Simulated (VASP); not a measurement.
# B16As15 (a cell with a defect) in VASP: further runs

Aim: see how the results for B16As15 (a cell with a defect) move with the level of theory and the settings. Levels: PBE, LDA. Tasks: single point.

Program: VASP 6.6.1. These are calculated values, not measurements. Logs are shortened: lines on timing, memory, paths and dates and some standing lists are left out, and cuts for length are marked.

### 1 The cell of the first run

The cell holds a defect, 31 atoms: a = 8.330 Å, b = 8.330 Å, c = 8.330 Å, α = 109.47°, β = 109.47°, γ = 109.47°.

### 2 Single point, PBE

Contents of INCAR:

```
PREC = Accurate
ENCUT = 420
EDIFF = 1E-6
ISMEAR = -1
SIGMA = 0.01
LREAL = Auto
LASPH = True
NELM = 120
ALGO = Normal
ISIF = 2
LWAVE = False
LCHARG = False
GGA = PE
NELECT = 120.0
NBANDS = 82
GGA_COMPAT = False
```

Contents of KPOINTS:

```
Automatic mesh
0
Gamma
  1 1 1
  0.25 0.25 0.25
```

Contents of POSCAR:

```
B16As15
1.0
   -4.8093418000      4.8093418000     -4.8093418000
    4.8093418000      4.8093418000      4.8093418000
    4.8093418000     -4.8093418000     -4.8093418000
B As
16 15
Direct
    0.0020066155     -0.0026107523      0.7498750661
   -0.0046682064      0.2476760957      0.4977350539
    0.0020008975      0.4998140286      0.2474543398
    0.0537309492      0.8036494724      0.0537126515
    0.2522976221      0.0022418868      0.5044154899
    0.2523208061      0.2543786761      0.2523010529
    0.2474546517      0.4998067511      0.0019839513
    0.2474671274      0.7519306488      0.7498684123
    0.5044264061      0.0022338816      0.2522816116
    0.4977471138      0.2476848287     -0.0046786028
    0.4460608310      0.4998089344      0.7498614467
    0.4977579260      0.7452773475      0.4977337024
    0.7499010571     -0.0025974448      0.0019955953
    0.7498734026      0.1959804562      0.7498590556
    0.7498797445      0.4998007212      0.4460436769
    0.7498823436      0.7519334558      0.2474449830
   -0.0006623567      0.0031122762     -0.0006827338
    0.0037258737      0.2503851982      0.7498631102
    0.0037468745      0.4998041520      0.5004738902
   -0.0006934421      0.7492371409      0.2531488820
    0.2498886646     -0.0001951410      0.7498679965
    0.2466003768      0.2459565257      0.4960062310
    0.2498932390      0.4998467774      0.2498878329
    0.2531580309      0.7492226899     -0.0007195371
    0.4960200583     -0.0034399718      0.4960032161
    0.4960226574      0.2459491442      0.2465844702
    0.5004624541      0.4998138207      0.0037226508
    0.5005011289      0.7536885817      0.7498656053
    0.7498782890     -0.0001802741      0.2498605942
    0.7498789127      0.2504080704      0.0037212992
    0.7498865021      0.7536700760      0.5004621422
```

Potentials or basis: VASP PAW PBE potentials, release 64 (B, As).

The run is started by

```
cat potpaw_PBE.64/B/POTCAR potpaw_PBE.64/As/POTCAR > POTCAR
mpirun -np 1 vasp_std > vasp.out
```

OUTCAR:

```text
PREC = Accurate
   ENCUT = 420
   EDIFF = 1E-6
   ISMEAR = -1
   LREAL = Auto
   LASPH = True
   NELM = 120
   ISIF = 2
   GGA = PE
   NELECT = 120.0

 ion  position               nearest neighbor table
   1  0.002  0.997  0.750-  21 2.06  31 2.07  17 2.07  18 2.10
   2  0.995  0.248  0.498-  29 2.06  19 2.07  18 2.07  22 2.10
   3  0.002  0.500  0.247-  23 2.06  30 2.07  20 2.07  19 2.10
   4  0.054  0.804  0.054-  20 2.01  24 2.01  17 2.01
   5  0.252  0.002  0.504-  21 2.06  22 2.07  25 2.07  20 2.10
   6  0.252  0.254  0.252-  23 2.06  26 2.07  22 2.07  17 2.10
   7  0.247  0.500  0.002-  23 2.06  24 2.07  18 2.07  27 2.10
   8  0.247  0.752  0.750-  21 2.06  19 2.07  24 2.07  28 2.10
   9  0.504  0.002  0.252-  29 2.06  25 2.07  26 2.07  24 2.10
  10  0.498  0.248  0.995-  21 2.06  27 2.07  30 2.07  26 2.10
  11  0.446  0.500  0.750-  22 2.01  27 2.01  28 2.01
  12  0.498  0.745  0.498-  23 2.06  28 2.07  31 2.07  25 2.10
  13  0.750  0.997  0.002-  29 2.06  28 2.07  17 2.07  30 2.10
  14  0.750  0.196  0.750-  18 2.01  25 2.01  30 2.01
  15  0.750  0.500  0.446-  26 2.01  19 2.01  31 2.01
  16  0.750  0.752  0.247-  29 2.06  27 2.07  20 2.07  31 2.10
  17  0.999  0.003  0.999-   4 2.01   1 2.07  13 2.07   6 2.10
  18  0.004  0.250  0.750-  14 2.01   7 2.07   2 2.07   1 2.10
  19  0.004  0.500  0.500-  15 2.01   2 2.07   8 2.07   3 2.10
  20  0.999  0.749  0.253-   4 2.01  16 2.07   3 2.07   5 2.10
  21  0.250  1.000  0.750-  10 2.06   8 2.06   5 2.06   1 2.06
[... 8 lines left out ...]
  30  0.750  0.250  0.004-  14 2.01   3 2.07  10 2.07  13 2.10
  31  0.750  0.754  0.500-  15 2.01   1 2.07  12 2.07  16 2.10

  LATTYP: Found a body centered cubic cell.
 ALAT       =     9.6186836000

  Lattice vectors:

 A1 = (  -4.8093418000,   4.8093418000,  -4.8093418000)
 A2 = (   4.8093418000,   4.8093418000,   4.8093418000)
 A3 = (   4.8093418000,  -4.8093418000,  -4.8093418000)

Analysis of symmetry for initial positions (statically):
=====================================================================
 Subroutine PRICEL returns:
 Original cell was already a primitive cell.

 Routine SETGRP: Setting up the symmetry group for a
 body centered cubic supercell.

 Subroutine GETGRP returns: Found  1 space group operations
 (whereof  1 operations were pure point group operations)
 out of a pool of 48 trial point group operations.

The static configuration has the point symmetry C_1 .

Analysis of symmetry for dynamics (positions and initial velocities):
[... 150 lines left out ...]
   NFREE  =      0    steps in history (QN), initial steepest desc. (CG)
   ISIF   =      2    stress and relaxation
   ISYM   =      2    0-nonsym 1-usesym 2-fastsym
   POTIM  = 0.5000    time-step for ionic-motion
   TEBEG  =    0.0;   TEEND  =   0.0 temperature during run
   PSTRESS=    0.0 pullay stress
   NELECT =     120.0000    total number of electrons
   NUPDOWN=      -1.0000    fix difference up-down
   EMIN   =  10.00;   EMAX   =-10.00  energy-range for DOS
   EFERMI =   0.00;   METHOD = LEGACY
   ISMEAR =    -1;   SIGMA  =   0.01  broadening in eV -4-tet -1-fermi 0-gaus
   EFERMI_NEDOS =   21; number of points for ismear=-14 and -15
   IALGO  =     38    algorithm
   IMIX   =      4    mixing-type and parameters
     AMIX     =   0.40;   BMIX     =  1.00
     AMIX_MAG =   1.60;   BMIX_MAG =  1.00
  volume/ion in A,a.u.               =      14.35        96.86
  Fermi-wavevector in a.u.,A,eV,Ry     =   1.057701  1.998765 15.221267  1.118732
  Thomas-Fermi vector in A             =   2.192984
   LORBIT       =      0    0 simple, 1 ext, 2 COOP (PROOUT), +10 PAW based schemes
   GGA     = PE    functional components
   LHFCALC =     F    Hartree Fock is set to
   AEXX    =    0.0000 exact exchange contribution
   IVDW    =     0    specifies the selected vdW correction
   LEPSILON=     F    determine dielectric tensor
   LRPA    =     F    only Hartree local field effects (RPA)
 non-spin polarized calculation
  energy-cutoff  :      420.00
  volume of cell :      444.96
 maximum number of plane-waves:      8676
 NGX is ok and might be reduce to    56
   NGX = 27   NGY = 27   NGZ = 27

 number of electron     119.9999998 magnetization

 Free energy of the ion-electron system (eV)
  ---------------------------------------------------
  ext. energy  EPLUGINS =         0.00000000
  ---------------------------------------------------
  free energy    TOTEN  =      -186.76012560 eV

  energy without entropy =     -186.76012560  energy(sigma->0) =     -186.76012560

 E-fermi :   4.5973     XC(G=0): -10.0772

 val. band max:        4.3347461456   @ k =   0.2500   0.2500   0.2500
 cond. band min:       5.0601487207   @ k =   0.2500   0.2500   0.2500
 fundamental gap:      0.7254025751
 Fermi energy:         4.5972624525

 k-point     1 :       0.2500    0.2500    0.2500
  band No.  band energies     occupation
      1      -8.7875      2.00000
      2      -8.7874      2.00000
      3      -8.7873      2.00000
      4      -8.3875      2.00000
      5      -6.6102      2.00000
      6      -6.6100      2.00000
[... 64 lines left out ...]
     71       8.1512      0.00000
     72       8.1995      0.00000
 [bands above 72 left out]

------------------------ aborting loop because EDIFF is reached ----------------------------------------

  FORCE on cell =-STRESS in cart. coord.  units (eV):
  Direction    XX          YY          ZZ          XY          YZ          ZX
  --------------------------------------------------------------------------------------
  -------------------------------------------------------------------------------------
  Total      -19.4925236    -19.4953504    -19.5054720      0.0130915     -0.0141411     -0.0145110
  in kB      -70.1878162    -70.1979947    -70.2344399      0.0471394     -0.0509186     -0.0522505
  external PRESSURE =     -70.2067503 kB  Pullay stress =       0.0000000 kB

 VOLUME and BASIS-vectors are now :
 -----------------------------------------------------------------------------
  energy-cutoff  :      420.00
  volume of cell :      444.96
      direct lattice vectors                 reciprocal lattice vectors
    -4.809341800  4.809341800 -4.809341800     0.000000000  0.103964330 -0.103964330
     4.809341800  4.809341800  4.809341800     0.103964330  0.103964330  0.000000000
     4.809341800 -4.809341800 -4.809341800     0.103964330  0.000000000 -0.103964330

 POSITION                                       TOTAL-FORCE (eV/Angst)
 -----------------------------------------------------------------------------------
      8.39354      1.20003      1.18073         0.001517     -0.002054      0.000169
     -1.20195      3.58427     -5.98951         0.004331      0.001503     -0.002107
      3.58425      1.22331      1.20406         0.002346     -0.000559      0.002394
      3.86494      3.86511      3.34829        -0.011708     -0.011511      0.012132
      1.22330     -1.20174     -3.62851        -0.001388      0.003808      0.000611
      1.22330      1.22349     -1.20350        -0.000046     -0.000477     -0.003031
[... 23 lines left out ...]
     -2.38423      4.79283     -2.42002         0.016731     -0.006387     -0.007586
      2.42509      4.82422     -2.38870         0.016339      0.006719      0.006821
 -----------------------------------------------------------------------------------
    total drift:                               -0.013692     -0.014235      0.008235

  FREE ENERGIE OF THE ION-ELECTRON SYSTEM (eV)
  ---------------------------------------------------
  free  energy   TOTEN  =      -186.7601255977 eV

  energy  without entropy=     -186.7601255977  energy(sigma->0) =     -186.76012560
```

stdout:

```text
POSCAR found type information on POSCAR B As
 POSCAR found :  2 types and      31 ions
 scaLAPACK will be used
 LDA part: xc-table for (Slater+PW92), standard interpolation
 POSCAR, INCAR and KPOINTS ok, starting setup
 FFT: planning ... GRIDC
 FFT: planning ... GRID_SOFT
 FFT: planning ... GRID
 WAVECAR not read
 entering main loop
 the old and the new charge density differ
 old charge density:   123.00000 new  120.00000
    0.188E+01
```

Wall time 2.6 min (1 thread of Intel Xeon 8481C, shared host); peak memory 0.39 GiB.

Results:

* Free energy: -186.7601 eV
* Largest force: 0.022 eV/Å

Forces on the atoms (eV/Å):
```
B    0.002 -0.002  0.000
B    0.004  0.002 -0.002
B    0.002 -0.001  0.002
B   -0.012 -0.012  0.012
B   -0.001  0.004  0.001
B    0.000  0.000 -0.003
B    0.000  0.002  0.002
B   -0.001 -0.002 -0.003
B    0.004 -0.001  0.001
B    0.001  0.004 -0.002
B   -0.010  0.013 -0.011
B    0.003  0.003 -0.004
B   -0.002  0.002  0.001
B    0.013  0.012  0.012
B    0.012 -0.011 -0.012
B   -0.002  0.000 -0.001
As   0.006  0.005  0.021
As  -0.006  0.018 -0.008
As  -0.005  0.008 -0.014
As   0.007 -0.018 -0.005
As  -0.005 -0.006  0.005
As  -0.017 -0.005  0.004
As  -0.004 -0.003  0.001
As  -0.017  0.007 -0.006
As  -0.006 -0.006  0.014
As  -0.005 -0.017  0.005
As   0.007 -0.006 -0.017
As   0.007  0.014  0.006
As  -0.007 -0.006  0.003
As   0.017 -0.006 -0.008
As   0.016  0.007  0.007
```

Levels at points of the mesh, in eV from the Fermi level:
```tsv
k point	band 58	band 59	band 60	band 61	band 62	band 63
(0.25, 0.25, 0.25)	-0.26	-0.26	-0.26	0.46	1.81	1.81
```

Caveat: the k points lie up to 0.92 Å⁻¹ apart, too coarse for converged energies, forces and pressures; the cell carries a net charge on a neutralising background, which shifts energy and pressure; the cell is charged against a uniform background, so pressure and absolute levels hang on convention.

### 3 Single point, LDA

Contents of INCAR:

```
PREC     = Accurate       # precision mode
ENCUT    = 420            # plane-wave cutoff, eV
EDIFF    = 1E-6           # SCF threshold, eV
ISMEAR   = -1             # smearing method
SIGMA    = 0.01           # smearing width, eV
LREAL    = Auto         
LASPH    = True           # aspherical terms in the spheres
NELM     = 120            # most SCF steps
ALGO     = Normal         # electronic algorithm
ISIF     = 2              # what is computed and relaxed
LWAVE    = False          # write WAVECAR
LCHARG   = False          # write CHGCAR
GGA      = CA             # functional
NELECT   = 120.0        
NBANDS   = 82             # bands
GGA_COMPAT= False
```

KPOINTS is that of step 2.

Contents of POSCAR:

```
B16As15
1.0
   -4.8093418000      4.8093418000     -4.8093418000
    4.8093418000      4.8093418000      4.8093418000
    4.8093418000     -4.8093418000     -4.8093418000
B As
16 15
Direct
   -0.0003013600     -0.0045837800      0.6958989300
   -0.0002374800      0.2474501900      0.4973396800
   -0.0003153000      0.4928872700      0.2517651200
   -0.0004667900      0.6916101900     -0.0004717900
    0.2518092800     -0.0048021800      0.4971338500
    0.3035687000      0.2991162500      0.3035584000
    0.2517655100      0.4928832700     -0.0003438800
    0.2450608800      0.7432512700      0.7474995200
    0.4971688200     -0.0047937200      0.2517836800
    0.4973278100      0.2474416300     -0.0002641100
    0.5020876600      0.4978088800      0.7542292800
    0.5020403600      0.7496563900      0.5020187400
    0.6958708900     -0.0045610900     -0.0002949400
    0.7476663100      0.2408606800      0.7476420400
    0.7542569900      0.4978174400      0.5020959600
    0.7475095000      0.7432485600      0.2450689300
   -0.2542668700     -0.5079334000     -0.2542676400
   -0.0003354900      0.2492032300      0.7502631700
   -0.0002788300      0.4952421400      0.4996344900
   -0.0003288800      0.7458134300      0.2534579500
    0.2535413800     -0.0046119000      0.7502393700
    0.2491420400      0.2447441300      0.5029964600
    0.2491306700      0.4985465600      0.2491304000
    0.2534495000      0.7458468900     -0.0003360700
    0.4997312700     -0.0047336600      0.4997214500
    0.5029951100      0.2447330700      0.2491238600
    0.4996580400      0.4952759500     -0.0002735000
    0.4964413900      0.7415337900      0.7459351700
    0.7502925300     -0.0046058300      0.2535472200
    0.7502546100      0.2492231200     -0.0003389400
    0.7459500300      0.7415280900      0.4964648500
```

Potentials or basis: VASP PAW LDA potentials, release 64 (B, As).

The run is started by

```
cat potpaw_LDA.64/B/POTCAR potpaw_LDA.64/As/POTCAR > POTCAR
mpirun -np 1 vasp_std > vasp.out
```

Wall time 83 s (1 thread of Intel Xeon 8481C, shared host); peak memory 0.31 GiB.

It converged, with:

```yaml
Free_energy: -209.6313 eV
Largest_force: 0.122 eV/Å
```

Forces on the atoms (eV/Å):
```
B   -0.068  0.062  0.059
B   -0.002  0.006  0.013
B   -0.001 -0.009 -0.011
B   -0.066 -0.067 -0.078
B    0.006  0.008 -0.002
B    0.064  0.063 -0.058
B   -0.005 -0.002 -0.012
B   -0.002 -0.010 -0.005
B    0.010  0.004 -0.003
B    0.007 -0.001  0.014
B    0.007 -0.010 -0.015
B    0.021  0.018 -0.005
B    0.059 -0.068  0.058
B   -0.009 -0.012  0.014
B   -0.011  0.005 -0.013
B   -0.010 -0.001 -0.007
As  -0.008 -0.007 -0.022
As  -0.021  0.000  0.000
As   0.019  0.006  0.006
As  -0.016 -0.007  0.002
As  -0.012  0.008  0.023
As   0.004  0.023 -0.011
As  -0.002  0.001 -0.011
As  -0.009 -0.016  0.000
As   0.003  0.006 -0.001
As   0.023  0.005 -0.011
As   0.003  0.015  0.007
As   0.019 -0.009  0.021
As   0.009 -0.013  0.025
As  -0.002 -0.020  0.000
As  -0.009  0.020  0.022
```

Levels at points of the mesh, in eV from the Fermi level:
| k point | band 57 | band 58 | band 59 | band 60 | band 61 | band 62 | band 63 | band 64 |
| --- | --- | --- | --- | --- | --- | --- | --- | --- |
| (0.25, 0.25, 0.25) | -0.45 | -0.31 | -0.31 | -0.31 | 0.33 | 1.73 | 1.73 | 1.73 |

Caveat: the k points lie up to 0.92 Å⁻¹ apart, too coarse for converged energies, forces and pressures; the cell carries a net charge on a neutralising background, which shifts energy and pressure; the cell is charged against a uniform background, so pressure and absolute levels hang on convention.
